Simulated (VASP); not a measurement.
# Sn3H2 (R-3c) in VASP: notebook

Runs on Sn3H2. Level: PBE. Tasks: single point, relaxation of cell and atoms.

All numbers are computed with VASP 6.6.1; they aren't measurements. Logs are shortened: lines on timing, memory, paths and dates and some standing lists are left out, and cuts for length are marked.

## Step 1: The cell of the first run

The structure is trigonal, space group R-3c (No. 167). The conventional cell has a = 6.533 Å, b = 6.533 Å, c = 15.793 Å, α = 90.00°, β = 90.00°, γ = 120.00°. Sn (site symmetry 2) has 2 H at 2.12 Å within 2.8 Å. H (site symmetry 3) has 3 Sn at 2.12 Å within 2.8 Å.

## Step 2: Single point, PBE

INCAR

```
SYSTEM = Sn3H2
ALGO = Normal
EDIFF = 1E-6
ENCUT = 520
GGA = PE
ISIF = 2
ISMEAR = 0
LASPH = .TRUE.
LCHARG = .FALSE.
LREAL = .FALSE.
LWAVE = .FALSE.
NBANDS = 55
NELM = 80
PREC = Accurate
SIGMA = 0.1
```

KPOINTS

```
k-points
0
G
  3 3 3
  0 0 0
```

POSCAR

```
Sn3H2
1.0
    3.2664406157      1.8858803687      5.2643201155
   -3.2664406157      1.8858803687      5.2643201155
    0.0000000000     -3.7717607375      5.2643201154
Sn H
6 4
Direct
    0.1133023376      0.3866976624      0.7500000000
    0.7500000000      0.1133023376      0.3866976624
    0.3866976624      0.7500000000      0.1133023376
    0.8866976624      0.6133023376      0.2500000000
    0.2500000000      0.8866976624      0.6133023376
    0.6133023376      0.2500000000      0.8866976624
    0.8941675614      0.8941675614      0.8941675614
    0.6058324386      0.6058324386      0.6058324386
    0.1058324386      0.1058324386      0.1058324386
    0.3941675614      0.3941675614      0.3941675614
```

Potentials or basis: VASP PAW PBE potentials, release 64 (Sn_d, H).

Run with:

```console
$ cat potpaw_PBE.64/Sn_d/POTCAR potpaw_PBE.64/H/POTCAR > POTCAR
$ mpirun -np 1 vasp_std > vasp.out
```

OUTCAR:

```text
SYSTEM = Sn3H2
   EDIFF = 1E-6
   ENCUT = 520
   GGA = PE
   ISIF = 2
   ISMEAR = 0
   LASPH = .TRUE.
   LREAL = .FALSE.
   NELM = 80
   PREC = Accurate

 ion  position               nearest neighbor table
   1  0.113  0.387  0.750-   9 2.12  10 2.12   5 3.36   6 3.36   5 3.36   6 3.36   4 3.56   4 3.56
                             3 3.61   2 3.61   2 3.61   3 3.61
   2  0.750  0.113  0.387-   9 2.12  10 2.12   6 3.36   6 3.36   4 3.36   4 3.36   5 3.56   5 3.56
                             1 3.61   1 3.61   3 3.61   3 3.61
   3  0.387  0.750  0.113-  10 2.12   9 2.12   5 3.36   5 3.36   4 3.36   4 3.36   6 3.56   6 3.56
                             1 3.61   1 3.61   2 3.61   2 3.61
   4  0.887  0.613  0.250-   7 2.12   8 2.12   3 3.36   2 3.36   2 3.36   3 3.36   1 3.56   1 3.56
                             6 3.61   5 3.61   6 3.61   5 3.61
   5  0.250  0.887  0.613-   7 2.12   8 2.12   3 3.36   3 3.36   1 3.36   1 3.36   2 3.56   2 3.56
                             4 3.61   4 3.61   6 3.61   6 3.61
   6  0.613  0.250  0.887-   8 2.12   7 2.12   2 3.36   2 3.36   1 3.36   1 3.36   3 3.56   3 3.56
                             4 3.61   4 3.61   5 3.61   5 3.61
   7  0.894  0.894  0.894-   4 2.12   5 2.12   6 2.12
   8  0.606  0.606  0.606-   4 2.12   6 2.12   5 2.12
   9  0.106  0.106  0.106-   1 2.12   2 2.12   3 2.12
  10  0.394  0.394  0.394-   1 2.12   3 2.12   2 2.12

  LATTYP: Found a trigonal (rhomboedric) cell.
 ALAT       =     6.4760516783
 COS(alpha) =     0.4911861570

  Lattice vectors:

 A1 = (   3.2664406157,   1.8858803687,   5.2643201155)
 A2 = (  -3.2664406157,   1.8858803687,   5.2643201155)
 A3 = (   0.0000000000,  -3.7717607375,   5.2643201154)

Analysis of symmetry for initial positions (statically):
=====================================================================
 Subroutine PRICEL returns:
 Original cell was already a primitive cell.

 Routine SETGRP: Setting up the symmetry group for a
 trigonal (rhombohedral) supercell.

 Subroutine GETGRP returns: Found 12 space group operations
 (whereof  6 operations were pure point group operations)
 out of a pool of 12 trial point group operations.

The static configuration has the point symmetry S_6 .
 The point group associated with its full space group is D_3d.

Analysis of symmetry for dynamics (positions and initial velocities):
=====================================================================
 Subroutine PRICEL returns:
 Original cell was already a primitive cell.

 Routine SETGRP: Setting up the symmetry group for a
 trigonal (rhombohedral) supercell.

 Subroutine GETGRP returns: Found 12 space group operations
 (whereof  6 operations were pure point group operations)
 out of a pool of 12 trial point group operations.

The dynamic configuration has the point symmetry S_6 .
 The point group associated with its full space group is D_3d.

 Subroutine INISYM returns: Found 12 space group operations
 (whereof  6 operations are pure point group operations),
 and found     1 'primitive' translations

----------------------------------------------------------------------------------------

                                     Primitive cell

  volume of cell :     194.5729

  direct lattice vectors                    reciprocal lattice vectors
     3.266440616  1.885880369  5.264320116     0.153071817  0.088376055  0.063319351
    -3.266440616  1.885880369  5.264320116    -0.153071817  0.088376055  0.063319351
     0.000000000 -3.771760738  5.264320115     0.000000000 -0.176752109  0.063319351

  length of vectors
     6.476051678  6.476051678  6.476051678     0.187751560  0.187751560  0.187751560

  position of ions in fractional coordinates (direct lattice)
     0.113302338  0.386697662  0.750000000
     0.750000000  0.113302338  0.386697662
     0.386697662  0.750000000  0.113302338
     0.886697662  0.613302338  0.250000000
     0.250000000  0.886697662  0.613302338
     0.613302338  0.250000000  0.886697662
     0.894167561  0.894167561  0.894167561
     0.605832439  0.605832439  0.605832439
     0.105832439  0.105832439  0.105832439
     0.394167561  0.394167561  0.394167561

  ion indices of the primitive-cell ions
   primitive index   ion index
                 1           1
                 2           2
                 3           3
                 4           4
                 5           5
                 6           6
                 7           7
                 8           8
                 9           9
                10          10

----------------------------------------------------------------------------------------

 KPOINTS: k-points

Automatic generation of k-mesh.
 Grid dimensions read from file:
 generate k-points for:    3    3    3

 Generating k-lattice:

  Cartesian coordinates                     Fractional coordinates (reciprocal lattice)
     0.051023939  0.029458685  0.021106450     0.333333333  0.000000000  0.000000000
[... 67 lines left out ...]
   AEXX    =    0.0000 exact exchange contribution
   IVDW    =     0    specifies the selected vdW correction
   LEPSILON=     F    determine dielectric tensor
   LRPA    =     F    only Hartree local field effects (RPA)
 non-spin polarized calculation
 Gauss-broadening in eV      SIGMA  =   0.10
  energy-cutoff  :      520.00
  volume of cell :      194.57
 maximum number of plane-waves:      5247
   NGX = 25   NGY = 25   NGZ = 25

 number of electron      87.9999960 magnetization

 Free energy of the ion-electron system (eV)
  ---------------------------------------------------
  ext. energy  EPLUGINS =         0.00000000
  ---------------------------------------------------
  free energy    TOTEN  =       -33.01030427 eV

  energy without entropy =      -32.98411933  energy(sigma->0) =      -32.99721180

 E-fermi :   6.6246     XC(G=0):  -9.8341

 val. band max:        6.5968423816   @ k =  -0.3333   0.3333   0.3333
 cond. band min:       6.7358176266   @ k =  -0.3333   0.3333   0.3333
 fundamental gap:      0.1389752450
 Fermi energy:         6.6246330012

 k-point     1 :       0.0000    0.0000    0.0000
  band No.  band energies     occupation
      1     -15.0387      2.00000
      2     -15.0213      2.00000
      3     -15.0213      2.00000
      4     -15.0199      2.00000
      5     -15.0199      2.00000
      6     -15.0190      2.00000
[... 47 lines left out ...]
     54      11.4215      0.00000
     55      11.5030      0.00000

 k-point     2 :       0.3333   -0.0000   -0.0000
  band No.  band energies     occupation
      1     -15.0458      2.00000
      2     -15.0385      2.00000
      3     -15.0259      2.00000
      4     -15.0258      2.00000
      5     -15.0210      2.00000
      6     -15.0195      2.00000
[... 47 lines left out ...]
     54      11.3181      0.00000
     55      11.9696      0.00000

 k-point     3 :       0.3333    0.3333   -0.0000
  band No.  band energies     occupation
      1     -15.0521      2.00000
      2     -15.0452      2.00000
      3     -15.0309      2.00000
      4     -15.0268      2.00000
      5     -15.0212      2.00000
      6     -15.0160      2.00000
[... 47 lines left out ...]
     54      11.3939      0.00000
     55      11.5922      0.00000

 k-point     4 :      -0.3333    0.3333    0.0000
  band No.  band energies     occupation
      1     -15.0553      2.00000
      2     -15.0478      2.00000
      3     -15.0388      2.00000
      4     -15.0301      2.00000
      5     -15.0270      2.00000
      6     -15.0150      2.00000
[... 47 lines left out ...]
     54      10.3930      0.00000
     55      11.1276      0.00000

 k-point     5 :       0.3333    0.3333    0.3333
  band No.  band energies     occupation
      1     -15.0577      2.00000
      2     -15.0221      2.00000
      3     -15.0221      2.00000
      4     -15.0210      2.00000
      5     -15.0156      2.00000
      6     -15.0156      2.00000
[... 47 lines left out ...]
     54      11.0063      0.00000
     55      11.0699      0.00000

 k-point     6 :      -0.3333    0.3333    0.3333
  band No.  band energies     occupation
      1     -15.0476      2.00000
      2     -15.0412      2.00000
      3     -15.0404      2.00000
      4     -15.0311      2.00000
      5     -15.0203      2.00000
      6     -15.0159      2.00000
[... 47 lines left out ...]
     54      10.1399      0.00000
     55      11.4807      0.00000

------------------------ aborting loop because EDIFF is reached ----------------------------------------

  FORCE on cell =-STRESS in cart. coord.  units (eV):
  Direction    XX          YY          ZZ          XY          YZ          ZX
  --------------------------------------------------------------------------------------
  -------------------------------------------------------------------------------------
  Total        0.3048040      0.3048040     -0.2829897      0.0000000      0.0000000     -0.0000000
  in kB        2.5098563      2.5098563     -2.3302295      0.0000000      0.0000000     -0.0000000
  external PRESSURE =       0.8964944 kB  Pullay stress =       0.0000000 kB

 VOLUME and BASIS-vectors are now :
 -----------------------------------------------------------------------------
  energy-cutoff  :      520.00
  volume of cell :      194.57
      direct lattice vectors                 reciprocal lattice vectors
     3.266440616  1.885880369  5.264320116     0.153071817  0.088376055  0.063319351
    -3.266440616  1.885880369  5.264320116    -0.153071817  0.088376055  0.063319351
     0.000000000 -3.771760738  5.264320115     0.000000000 -0.176752109  0.063319351

 POSITION                                       TOTAL-FORCE (eV/Angst)
 -----------------------------------------------------------------------------------
     -0.89303     -1.88588      6.58040        -0.009169      0.000000      0.000000
      2.07974      0.16955      6.58040         0.004584     -0.007940     -0.000000
     -1.18671      1.71633      6.58040         0.004584      0.007940      0.000000
      0.89303      1.88588      9.21256         0.009169     -0.000000      0.000000
     -2.07974     -0.16955      9.21256        -0.004584      0.007940      0.000000
      1.18671     -1.71633      9.21256        -0.004584     -0.007940     -0.000000
      0.00000     -0.00000     14.12155         0.000000      0.000000     -0.003347
      0.00000     -0.00000      9.56789         0.000000     -0.000000      0.003347
      0.00000     -0.00000      1.67141         0.000000     -0.000000      0.003347
      0.00000     -0.00000      6.22507         0.000000      0.000000     -0.003347
 -----------------------------------------------------------------------------------
    total drift:                                0.000000     -0.000000      0.000000

  FREE ENERGIE OF THE ION-ELECTRON SYSTEM (eV)
  ---------------------------------------------------
  free  energy   TOTEN  =       -33.0103042719 eV

  energy  without entropy=      -32.9841193272  energy(sigma->0) =      -32.99721180
```

Run time: 2.3 min. Hardware: 1 thread of Intel Xeon Platinum 8259CL at 2.50GHz (Skylake/Cascade Lake), shared host; peak memory 0.32 GiB.

Results:

| Item | Value |
| --- | --- |
| Free energy | -33.0103 eV |
| Pressure | 0.1 GPa |
| Largest force | 0.009 eV/Å |
| Band gap on the k mesh | zero (bands 44 and 45 overlap by 1.60 eV) |

Forces in eV/Å, atoms in the order of the input:
```
Sn  -0.009  0.000  0.000
Sn   0.005 -0.008  0.000
Sn   0.005  0.008  0.000
Sn   0.009  0.000  0.000
Sn  -0.005  0.008  0.000
Sn  -0.005 -0.008  0.000
H    0.000  0.000 -0.003
H    0.000  0.000  0.003
H    0.000  0.000  0.003
H    0.000  0.000 -0.003
```

Levels at points of the mesh, in eV from the Fermi level:
| k point | band 41 | band 42 | band 43 | band 44 | band 45 | band 46 | band 47 | band 48 | band 49 | band 50 |
| --- | --- | --- | --- | --- | --- | --- | --- | --- | --- | --- |
| (0.00, 0.00, 0.00) | -2.70 | -2.56 | -2.53 | -2.53 | -1.40 | 1.47 | 3.14 | 3.14 | 3.56 | 3.56 |

Caveat: the k points lie up to 0.39 Å⁻¹ apart, too coarse for converged energies and pressures of a metal; spin-orbit coupling is left out, which moves the levels of the heavy elements.

## Step 3: Relaxation of cell and atoms, PBE

This run uses another cell than the first one, of 18.18 Å³/atom.

INCAR

```
SYSTEM = Sn3H2
ALGO = Normal ; EDIFF = 1E-6
EDIFFG = -0.04 ; ENCUT = 600
GGA = PE ; IBRION = 2
ISIF = 3 ; ISMEAR = 0
LASPH = .True. ; LCHARG = .False.
LREAL = .False. ; LWAVE = .False.
NELM = 60 ; NSW = 90
PREC = Accurate ; SIGMA = 0.1
```

KPOINTS

```
k-points
0
Gamma
  3 3 3
  0 0 0
```

POSCAR

```
Sn3H2
1.0
    3.0665626032      1.7704807444      5.5816044455
   -3.0665626032      1.7704807444      5.5816044455
    0.0000000000     -3.5409614890      5.5816044455
Sn H
6 4
Direct
    0.0562500000      0.4437500000      0.7500000000
    0.7500000000      0.0562500000      0.4437500000
    0.4437500000      0.7500000000      0.0562500000
    0.9437500000      0.5562500000      0.2500000000
    0.2500000000      0.9437500000      0.5562500000
    0.5562500000      0.2500000000      0.9437500000
    0.8521800000      0.8521800000      0.8521800000
    0.6478200000      0.6478200000      0.6478200000
    0.1478200000      0.1478200000      0.1478200000
    0.3521800000      0.3521800000      0.3521800000
```

Potentials or basis: VASP PAW PBE potentials, release 64 (Sn_d, H).

Run with:

```console
$ cat potpaw_PBE.64/Sn_d/POTCAR potpaw_PBE.64/H/POTCAR > POTCAR
$ mpirun -np 1 vasp_std > vasp.out
```

Run time: 54 min. Hardware: 1 thread of Intel Xeon Platinum 8259CL at 2.50GHz (Skylake/Cascade Lake), shared host; peak memory 0.45 GiB.

It converged, with:

* Free energy: -33.3010 eV
* Relaxed volume: 19.85 Å³/atom
* Relaxed cell: a = 6.248 Å, b = 6.248 Å, c = 6.248 Å, α = 67.03°, β = 67.03°, γ = 67.03°
* Space group after relaxing (to 0.1 Å): R-3c (No. 167)
* Energy gained by relaxing: 143.7 meV/atom
* Ionic steps: 34
* Pressure after relaxing: 0.0 GPa
* Largest force after relaxing: 0.024 eV/Å
* Band gap on the k mesh: zero (bands 44 and 45 overlap by 1.99 eV)

Forces in eV/Å, atoms in the order of the input:
```
Sn   0.024  0.000  0.000
Sn  -0.012  0.021  0.000
Sn  -0.012 -0.021  0.000
Sn  -0.024  0.000  0.000
Sn   0.012 -0.021  0.000
Sn   0.012  0.021  0.000
H    0.000  0.000 -0.018
H    0.000  0.000  0.018
H    0.000  0.000  0.018
H    0.000  0.000 -0.018
```

Stress tensor (GPa, compression positive):
```
 0.05  0.00  0.00
 0.00  0.05  0.00
 0.00  0.00 -0.10
```

Step by step:
```
step  energy change (eV)  largest force (eV/Å)  pressure (GPa)  volume (Å³)
   1              0.0000                0.5293            0.71       181.82
   2             -0.1172                0.4314           -0.12       183.94
   3             -0.2580                0.2661           -1.52       188.38
   4             -0.2748                0.1296           -2.90       197.07
   5             -0.3093                0.1855           -2.44       192.42
   6             -0.4014                0.0938           -1.21       187.36
   7             -0.4154                0.0553           -0.45       184.83
   8             -0.4155                0.0523           -0.38       184.65
   9             -0.4249                0.0616           -0.16       183.73
  10             -0.4312                0.0730            0.09       182.61
  11             -0.4252                0.0963            0.69       180.36
  12             -0.4321                0.0789            0.21       182.04
  13             -0.4352                0.0901            0.08       182.63
  14             -0.4398                0.1086           -0.18       183.84
  15             -0.4418                0.1388           -0.64       186.26
  16             -0.4427                0.1402           -0.64       186.32
  17             -0.4457                0.1447           -0.61       186.47
  18             -0.4524                0.1545           -0.57       186.77
  19             -0.4718                0.1788           -0.44       187.36
  20             -0.5539                0.2313           -0.34       188.51
  21             -0.8067                0.2413           -0.35       190.65
  22             -1.1243                0.0527            0.10       194.30
  23             -1.1437                0.0195            0.26       195.13
  24             -1.2382                0.0395            0.70       196.59
  25             -1.3765                0.1732            0.53       198.64
  26             -1.3959                0.0739            0.63       197.91
  27             -1.4080                0.0806            0.58       198.22
  28             -1.3879                0.1610           -0.11       201.12
  29             -1.4105                0.0948            0.40       198.94
  30             -1.4173                0.0803            0.23       199.40
  31             -1.4268                0.0424           -0.20       200.64
  32             -1.4272                0.0320           -0.33       200.99
  33             -1.4326                0.0264           -0.19       199.97
  34             -1.4365                0.0242            0.00       198.45
```

Final structure:
```
Sn H
1.0
     3.44991    1.99181    4.81333
    -3.44991    1.99181    4.81333
     0.00000   -3.98361    4.81333
Sn H
6 4
Direct
  0.13372 0.36628 0.75000
  0.75000 0.13372 0.36628
  0.36628 0.75000 0.13372
  0.86628 0.63372 0.25000
  0.25000 0.86628 0.63372
  0.63372 0.25000 0.86628
  0.90732 0.90732 0.90732
  0.59268 0.59268 0.59268
  0.09268 0.09268 0.09268
  0.40732 0.40732 0.40732
```

Levels at points of the mesh, in eV from the Fermi level:
| k point | band 40 | band 41 | band 42 | band 43 | band 44 | band 45 | band 46 | band 47 | band 48 | band 49 |
| --- | --- | --- | --- | --- | --- | --- | --- | --- | --- | --- |
| (0.00, 0.00, 0.00) | -2.79 | -2.79 | -2.69 | -2.69 | -1.54 | -1.52 | 2.17 | 2.23 | 2.23 | 3.29 |

Caveat: the k points lie up to 0.38 Å⁻¹ apart in the final cell, too coarse for converged energies and pressures of a metal; spin-orbit coupling is left out, which moves the levels of the heavy elements.

The gap in the log of VASP goes by the Fermi energy; the results here count the filled bands.